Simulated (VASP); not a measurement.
# NaB4 (Fmmm) in VASP: single point with PBE

Aim: the single point of NaB4 with PBE.

Everything below comes from runs of VASP 6.6.1. Logs are shortened: lines on timing, memory, paths and dates and some standing lists are left out, and cuts for length are marked.

## (1) The cell of the first run

The structure is orthorhombic, space group Fmmm (No. 69). The conventional cell has a = 2.917 Å, b = 3.439 Å, c = 16.882 Å, α = 90.00°, β = 90.00°, γ = 90.00°. Within 3.0 Å of Na (site symmetry mmm) lie 6 Na at 2.25 to 2.92 Å and 8 B at 2.67 to 2.82 Å. B (site symmetry mm2) has 8 B at 1.82 to 2.25 Å within 2.4 Å. Within 2.5 Å of B (site symmetry mm2) lie 12 B at 1.82 to 2.48 Å.

The cell was generated, and may not be a known phase.

## (2) Single point, PBE

File INCAR:

```
PREC = Accurate
ENCUT = 500
EDIFF = 1E-6
ISMEAR = 0
SIGMA = 0.2
LREAL = F
LASPH = T
NELM = 120
ALGO = Normal
ISIF = 2
LWAVE = F
LCHARG = T
GGA = PE
LELF = T
LVHAR = T
NBANDS = 18
GGA_COMPAT = F
```

File KPOINTS:

```
regular mesh
0
Gamma
  7 7 7
```

File POSCAR:

```
NaB4
1.0
    0.0000000000      1.7194792112      8.4408073931
    1.4584416176      0.0000000000      8.4408073931
    1.4584416176      1.7194792112      0.0000000000
Na B
1 4
Direct
    0.0000000000      0.0000000000      0.0000000000
    0.3677755015      0.3677755015      0.6322244985
    0.8029780575      0.8029780575      0.1970219425
    0.1970219425      0.1970219425      0.8029780575
    0.6322244985      0.6322244985      0.3677755015
```

Potentials or basis: VASP PAW PBE potentials, release 64 (Na_pv, B).

Launch:

```
> cat potpaw_PBE.64/Na_pv/POTCAR potpaw_PBE.64/B/POTCAR > POTCAR
> mpirun -np 1 vasp_std > vasp.out
```

OUTCAR:

```text
PREC = Accurate
   ENCUT = 500
   EDIFF = 1E-6
   ISMEAR = 0
   LREAL = F
   LASPH = T
   NELM = 120
   ISIF = 2
   GGA = PE

 ion  position               nearest neighbor table
   1  0.000  0.000  0.000-
   2  0.368  0.368  0.632-   3 1.82   3 1.82   3 2.04   3 2.04
   3  0.803  0.803  0.197-   2 1.82   2 1.82   2 2.04   2 2.04
   4  0.197  0.197  0.803-   5 1.82   5 1.82   5 2.04   5 2.04
   5  0.632  0.632  0.368-   4 1.82   4 1.82   4 2.04   4 2.04

  LATTYP: Found a face centered orthorhombic cell.
 ALAT       =     2.9168832352
 B/A-ratio  =     1.1789839171
 C/A-ratio  =     5.7875524747

  Lattice vectors:

 A1 = (   0.0000000000,   1.7194792112,   8.4408073931)
 A2 = (   1.4584416176,   0.0000000000,   8.4408073931)
 A3 = (   1.4584416176,   1.7194792112,   0.0000000000)

Analysis of symmetry for initial positions (statically):
=====================================================================
 Subroutine PRICEL returns:
 Original cell was already a primitive cell.

 Routine SETGRP: Setting up the symmetry group for a
 face centered orthorhombic supercell.

 Subroutine GETGRP returns: Found  8 space group operations
 (whereof  8 operations were pure point group operations)
 out of a pool of  8 trial point group operations.

The static configuration has the point symmetry D_2h.

Analysis of symmetry for dynamics (positions and initial velocities):
=====================================================================
 Subroutine PRICEL returns:
 Original cell was already a primitive cell.

 Routine SETGRP: Setting up the symmetry group for a
 face centered orthorhombic supercell.

 Subroutine GETGRP returns: Found  8 space group operations
 (whereof  8 operations were pure point group operations)
 out of a pool of  8 trial point group operations.

The dynamic configuration has the point symmetry D_2h.

 Subroutine INISYM returns: Found  8 space group operations
 (whereof  8 operations are pure point group operations),
 and found     1 'primitive' translations

----------------------------------------------------------------------------------------

                                     Primitive cell

  volume of cell :      42.3350

  direct lattice vectors                    reciprocal lattice vectors
     0.000000000  1.719479211  8.440807393    -0.342831687  0.290785720  0.059236039
     1.458441618  0.000000000  8.440807393     0.342831687 -0.290785720  0.059236039
     1.458441618  1.719479211  0.000000000     0.342831687  0.290785720 -0.059236039

  length of vectors
     8.614164974  8.565878904  2.254697476     0.453430048  0.453430048  0.453430048

  position of ions in fractional coordinates (direct lattice)
     0.000000000  0.000000000  0.000000000
     0.367775501  0.367775501  0.632224499
     0.802978057  0.802978057  0.197021943
     0.197021943  0.197021943  0.802978057
     0.632224499  0.632224499  0.367775501

  ion indices of the primitive-cell ions
   primitive index   ion index
                 1           1
                 2           2
                 3           3
                 4           4
                 5           5

----------------------------------------------------------------------------------------

 KPOINTS: regular mesh

Automatic generation of k-mesh.
 Grid dimensions read from file:
 generate k-points for:    7    7    7

 Generating k-lattice:

  Cartesian coordinates                     Fractional coordinates (reciprocal lattice)
    -0.048975955  0.041540817  0.008462291     0.142857143  0.000000000 -0.000000000
     0.048975955 -0.041540817  0.008462291     0.000000000  0.142857143  0.000000000
     0.048975955  0.041540817 -0.008462291    -0.000000000  0.000000000  0.142857143

  Length of vectors
     0.064775721  0.064775721  0.064775721

  Shift w.r.t. Gamma in fractional coordinates (k-lattice)
     0.000000000  0.000000000  0.000000000

 Subroutine IBZKPT returns following result:
 ===========================================

 Found     64 irreducible k-points:

 Following reciprocal coordinates:
            Coordinates               Weight
  0.000000  0.000000  0.000000      1.000000
  0.142857 -0.000000  0.000000      8.000000
  0.285714  0.000000  0.000000      8.000000
  0.428571 -0.000000  0.000000      8.000000
  0.142857  0.142857  0.000000      2.000000
  0.285714  0.142857  0.000000      8.000000
[... 16 lines left out ...]
  0.000000  0.142857  0.142857      2.000000
  0.285714  0.142857  0.142857      4.000000
 [... further k-points ...]
   k-points           NKPTS =     64   k-points in BZ     NKDIM =     64   number of bands    NBANDS=     18
   number of dos      NEDOS =    301   number of ions     NIONS =      5
   total plane-waves  NPLWV =  65536
   dimension x,y,z NGX =    64 NGY =   64 NGZ =   16
   dimension x,y,z NGXF=   128 NGYF=  128 NGZF=   32
   ions per type =               1   4
   NGX,Y,Z   is equivalent  to a cutoff of  12.35, 12.42, 11.80 a.u.
   NGXF,Y,Z  is equivalent  to a cutoff of  24.70, 24.84, 23.59 a.u.
 SYSTEM =  unknown system
   PREC   = accura    normal or accurate (medium, high low for compatibility)
   ISTART =      0    job   : 0-new  1-cont  2-samecut
   ICHARG =      2    charge: 1-file 2-atom 10-const
   ISPIN  =      1    spin polarized calculation?
   LNONCOLLINEAR =      F non collinear calculations
   LSORBIT =      F    spin-orbit coupling
   LASPH  =      T    aspherical Exc in radial PAW
   ENCUT  =  500.0 eV  36.75 Ry    6.06 a.u.  15.71 15.62  4.11*2*pi/ulx,y,z
   NELM   =    120;   NELMIN=  2; NELMDL= -5     # of ELM steps
   EDIFF  = 0.1E-05   stopping-criterion for ELM
   LREAL  =      F    real-space projection
   EDIFFG = 0.1E-04   stopping-criterion for IOM
   NSW    =      0    number of steps for IOM
   IBRION =     -1    ionic relax: 0-MD 1-quasi-New 2-CG
   NFREE  =      0    steps in history (QN), initial steepest desc. (CG)
   ISIF   =      2    stress and relaxation
   ISYM   =      2    0-nonsym 1-usesym 2-fastsym
   POTIM  = 0.5000    time-step for ionic-motion
   TEBEG  =    0.0;   TEEND  =   0.0 temperature during run
   PSTRESS=    0.0 pullay stress
   NELECT =      19.0000    total number of electrons
   NUPDOWN=      -1.0000    fix difference up-down
   EMIN   =  10.00;   EMAX   =-10.00  energy-range for DOS
   EFERMI =   0.00;   METHOD = LEGACY
   ISMEAR =     0;   SIGMA  =   0.20  broadening in eV -4-tet -1-fermi 0-gaus
   EFERMI_NEDOS =   21; number of points for ismear=-14 and -15
   IALGO  =     38    algorithm
   IMIX   =      4    mixing-type and parameters
     AMIX     =   0.40;   BMIX     =  1.00
     AMIX_MAG =   1.60;   BMIX_MAG =  1.00
  volume/ion in A,a.u.               =       8.47        57.14
  Fermi-wavevector in a.u.,A,eV,Ry     =   1.253409  2.368599 21.375207  1.571033
  Thomas-Fermi vector in A             =   2.387263
   LORBIT       =      0    0 simple, 1 ext, 2 COOP (PROOUT), +10 PAW based schemes
   GGA     = PE    functional components
   LHFCALC =     F    Hartree Fock is set to
   AEXX    =    0.0000 exact exchange contribution
   IVDW    =     0    specifies the selected vdW correction
   LEPSILON=     F    determine dielectric tensor
   LRPA    =     F    only Hartree local field effects (RPA)
 non-spin polarized calculation
 Gauss-broadening in eV      SIGMA  =   0.20
  energy-cutoff  :      500.00
  volume of cell :       42.34
 maximum number of plane-waves:      1095
   NGX = 31   NGY = 31   NGZ =  9

 number of electron      19.0000005 magnetization

 Free energy of the ion-electron system (eV)
  ---------------------------------------------------
  ext. energy  EPLUGINS =         0.00000000
  ---------------------------------------------------
  free energy    TOTEN  =       -21.18303070 eV

  energy without entropy =      -21.16925505  energy(sigma->0) =      -21.17614287

 E-fermi :   6.6321     XC(G=0): -11.4103

 val. band max:        6.6085299700   @ k =   0.4286  -0.0000   0.0000
 cond. band min:       6.6819319772   @ k =   0.2857  -0.1429   0.1429
 fundamental gap:      0.0734020072
 Fermi energy:         6.6320799104

 k-point     1 :       0.0000    0.0000    0.0000
  band No.  band energies     occupation
      1     -19.0447      2.00000
      2     -18.6397      2.00000
      3     -18.5429      2.00000
      4      -9.3587      2.00000
      5      -7.9173      2.00000
      6      -3.1064      2.00000
[... 10 lines left out ...]
     17      18.6703      0.00000
     18      19.4879      0.00000

 k-point     2 :       0.1429   -0.0000    0.0000
  band No.  band energies     occupation
      1     -18.9989      2.00000
      2     -18.8664      2.00000
      3     -18.5695      2.00000
      4      -8.8605      2.00000
      5      -7.4400      2.00000
      6      -2.5719      2.00000
[... 10 lines left out ...]
     17      17.9555      0.00000
     18      19.4621      0.00000

 k-point     3 :       0.2857    0.0000    0.0000
  band No.  band energies     occupation
      1     -19.4401      2.00000
      2     -18.8956      2.00000
      3     -18.5400      2.00000
      4      -7.3714      2.00000
      5      -6.0095      2.00000
      6      -1.0750      2.00000
[... 10 lines left out ...]
     17      17.3372      0.00000
     18      17.9381      0.00000

 k-point     4 :       0.4286   -0.0000    0.0000
  band No.  band energies     occupation
      1     -19.8818      2.00000
      2     -18.8120      2.00000
      3     -18.5125      2.00000
      4      -4.9093      2.00000
      5      -3.6589      2.00000
      6      -1.5038      2.00000
[... 10 lines left out ...]
     17      15.8874      0.00000
     18      16.1147      0.00000

 k-point     5 :       0.1429    0.1429    0.0000
  band No.  band energies     occupation
      1     -19.0447      2.00000
      2     -18.6397      2.00000
      3     -18.5429      2.00000
      4      -9.3546      2.00000
      5      -7.9273      2.00000
      6      -3.0611      2.00000
[... 10 lines left out ...]
     17      18.5328      0.00000
     18      19.4888      0.00000

 k-point     6 :       0.2857    0.1429    0.0000
  band No.  band energies     occupation
      1     -18.9989      2.00000
      2     -18.8664      2.00000
      3     -18.5695      2.00000
      4      -8.8540      2.00000
      5      -7.4559      2.00000
      6      -2.4961      2.00000
[... 10 lines left out ...]
     17      18.0067      0.00000
     18      19.1069      0.00000

 k-point     7 :       0.4286    0.1429    0.0000
  band No.  band energies     occupation
      1     -19.4401      2.00000
      2     -18.8956      2.00000
      3     -18.5400      2.00000
      4      -7.3655      2.00000
      5      -6.0235      2.00000
      6      -1.0042      2.00000
[... 10 lines left out ...]
     17      17.5585      0.00000
     18      17.7772      0.00000

 k-point     8 :      -0.4286    0.1429    0.0000
  band No.  band energies     occupation
      1     -19.8818      2.00000
      2     -18.8120      2.00000
      3     -18.5125      2.00000
      4      -4.9056      2.00000
      5      -3.6672      2.00000
      6      -1.5089      2.00000
[... 10 lines left out ...]
     17      15.9455      0.00000
     18      16.1273      0.00000
[... 229 lines left out ...]
     17      15.0680      0.00000
     18      15.2670      0.00000

 k-point    20 :      -0.4286    0.0000    0.1429
  band No.  band energies     occupation
      1     -19.8393      2.00000
      2     -18.7751      2.00000
      3     -18.7503      2.00000
      4      -3.9749      2.00000
      5      -2.7676      2.00000
      6      -1.5971      2.00000
[... 10 lines left out ...]
     17      15.5927      0.00000
     18      16.5959      0.00000

 k-point    21 :      -0.2857   -0.0000    0.1429
  band No.  band energies     occupation
      1     -19.4300      2.00000
      2     -18.8489      2.00000
      3     -18.8057      2.00000
      4      -6.5686      2.00000
      5      -5.2408      2.00000
      6      -0.2435      2.00000
[... 10 lines left out ...]
     17      17.1077      0.00000
     18      17.3334      0.00000

 k-point    22 :      -0.1429    0.0000    0.1429
  band No.  band energies     occupation
      1     -18.9484      2.00000
      2     -18.9339      2.00000
      3     -18.7849      2.00000
      4      -8.2068      2.00000
      5      -6.8175      2.00000
      6      -1.8668      2.00000
[... 10 lines left out ...]
     17      17.0335      0.00000
     18      18.4302      0.00000

 k-point    23 :       0.0000    0.1429    0.1429
  band No.  band energies     occupation
      1     -18.9484      2.00000
      2     -18.9339      2.00000
      3     -18.7849      2.00000
      4      -8.2099      2.00000
      5      -6.8100      2.00000
      6      -1.9027      2.00000
[... 10 lines left out ...]
     17      17.0012      0.00000
     18      18.4147      0.00000

 k-point    24 :       0.2857    0.1429    0.1429
  band No.  band energies     occupation
      1     -18.9632      2.00000
      2     -18.8259      2.00000
      3     -18.7980      2.00000
      4      -8.5169      2.00000
      5      -7.1136      2.00000
      6      -2.1760      2.00000
[... 10 lines left out ...]
     17      17.4254      0.00000
     18      18.3640      0.00000

 [... further k-points ...]

------------------------ aborting loop because EDIFF is reached ----------------------------------------

  FORCE on cell =-STRESS in cart. coord.  units (eV):
  Direction    XX          YY          ZZ          XY          YZ          ZX
  --------------------------------------------------------------------------------------
  -------------------------------------------------------------------------------------
  Total        0.0870062      0.0778020      0.0560930      0.0000000      0.0000000      0.0000000
  in kB        3.2927662      2.9444293      2.1228499      0.0000000      0.0000000      0.0000000
  external PRESSURE =       2.7866818 kB  Pullay stress =       0.0000000 kB

 VOLUME and BASIS-vectors are now :
 -----------------------------------------------------------------------------
  energy-cutoff  :      500.00
  volume of cell :       42.34
      direct lattice vectors                 reciprocal lattice vectors
     0.000000000  1.719479211  8.440807393    -0.342831687  0.290785720  0.059236039
     1.458441618  0.000000000  8.440807393     0.342831687 -0.290785720  0.059236039
     1.458441618  1.719479211  0.000000000     0.342831687  0.290785720 -0.059236039

 POSITION                                       TOTAL-FORCE (eV/Angst)
 -----------------------------------------------------------------------------------
      0.00000      0.00000      0.00000         0.000000      0.000000     -0.000000
      1.45844      1.71948      6.20864         0.000000      0.000000     -0.021868
      1.45844      1.71948     13.55557         0.000000      0.000000      0.013278
      1.45844      1.71948      3.32605         0.000000      0.000000     -0.013278
      1.45844      1.71948     10.67297         0.000000      0.000000      0.021868
 -----------------------------------------------------------------------------------
    total drift:                                0.000000      0.000000     -0.000000

  FREE ENERGIE OF THE ION-ELECTRON SYSTEM (eV)
  ---------------------------------------------------
  free  energy   TOTEN  =       -21.1830307001 eV

  energy  without entropy=      -21.1692550465  energy(sigma->0) =      -21.17614287
```

Wall time 2.3 min (1 thread of Intel Xeon 8259CL, shared host); peak memory 0.24 GiB.

Results:

| Quantity | Value |
| --- | --- |
| Free energy | -21.1830 eV |
| Pressure | 0.3 GPa |
| Largest force | 0.022 eV/Å |
| Band gap on the k mesh | zero (an odd number of electrons rules out a gap without spin polarisation) |

Forces on the atoms (eV/Å):
```
Na   0.000  0.000  0.000
B    0.000  0.000 -0.022
B    0.000  0.000  0.013
B    0.000  0.000 -0.013
B    0.000  0.000  0.022
```

Stress tensor (GPa, compression positive):
```
0.33 0.00 0.00
0.00 0.29 0.00
0.00 0.00 0.21
```

Caveat: the k points lie up to 0.41 Å⁻¹ apart, too coarse for converged energies and pressures of a metal; an odd number of electrons without spin polarisation forces a metal; a magnetic or distorted state may lie lower.

The gap in the log of VASP goes by the Fermi energy; the results here count the filled bands.